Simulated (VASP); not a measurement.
Here is a VASP 6.6.1 calculation.

Contents of INCAR:

```
SYSTEM = TiSi16
PREC = Accurate
ENCUT = 520
EDIFF = 1E-7
ISMEAR = 0
SIGMA = 0.02
LREAL = Auto
LASPH = .True.
NELM = 100
ALGO = Normal
ISIF = 2
LWAVE = .False.
LCHARG = .False.
GGA = PS
IBRION = 2
NSW = 80
EDIFFG = -0.03
```

KPOINTS

```
regular mesh
0
Gamma
  2 2 2
  0 0 0
```

File POSCAR:

```
TiSi16
1.0
    0.0000000000      5.4300000000      5.4300000000
    5.4300000000      0.0000000000      5.4300000000
    5.4300000000      5.4300000000      0.0000000000
Si Ti
16 1
Direct
    0.0000000000      0.0000000000      0.0000000000
    0.1250000000      0.1250000000      0.1250000000
    0.0000000000      0.0000000000      0.5000000000
    0.1250000000      0.1250000000      0.6250000000
    0.0000000000      0.5000000000      0.0000000000
    0.1250000000      0.6250000000      0.1250000000
    0.0000000000      0.5000000000      0.5000000000
    0.1250000000      0.6250000000      0.6250000000
    0.5000000000      0.0000000000      0.0000000000
    0.6250000000      0.1250000000      0.1250000000
    0.5000000000      0.0000000000      0.5000000000
    0.6250000000      0.1250000000      0.6250000000
    0.5000000000      0.5000000000      0.0000000000
    0.6250000000      0.6250000000      0.1250000000
    0.5000000000      0.5000000000      0.5000000000
    0.6250000000      0.6250000000      0.6250000000
    0.3751266000      0.8642166000      0.8796250000
```

Potentials or basis: VASP PAW PBE potentials, release 64 (Si, Ti_sv).

Launch:

```console
$ cat potpaw_PBE.64/Si/POTCAR potpaw_PBE.64/Ti_sv/POTCAR > POTCAR
$ mpirun -np 1 vasp_std > vasp.out
```

**Question.** What does it give for the energy gained by relaxing?

**Answer.** 23.8 meV/atom.

**Question.** Estimate the band gap on the k mesh.

**Answer.** Zero (bands 38 and 39 overlap by 0.40 eV).

Forces in eV/Å, atoms in the order of the input:
```
Si   0.000 -0.001  0.001
Si   0.002 -0.008 -0.002
Si   0.002 -0.002  0.004
Si   0.006 -0.002 -0.001
Si   0.008  0.002  0.002
Si  -0.008  0.008  0.014
Si  -0.002 -0.008  0.001
Si   0.002 -0.001  0.003
Si   0.006  0.005  0.003
Si  -0.006  0.005 -0.013
Si  -0.002 -0.004  0.001
Si   0.002 -0.003  0.005
Si  -0.002  0.002 -0.001
Si  -0.013 -0.005 -0.011
Si   0.001  0.000  0.008
Si   0.007  0.012 -0.011
Ti  -0.004  0.000 -0.004
```

Caveat: the k points lie up to 0.50 Å⁻¹ apart; the PAW data sets were made with another functional, which shifts forces and pressure a little.

Time and hardware: a run of the PBEsol relaxation behind this (17 atoms in its input) took 22 min on one MPI rank of Intel Xeon (Emerald Rapids). The host was shared with other jobs.
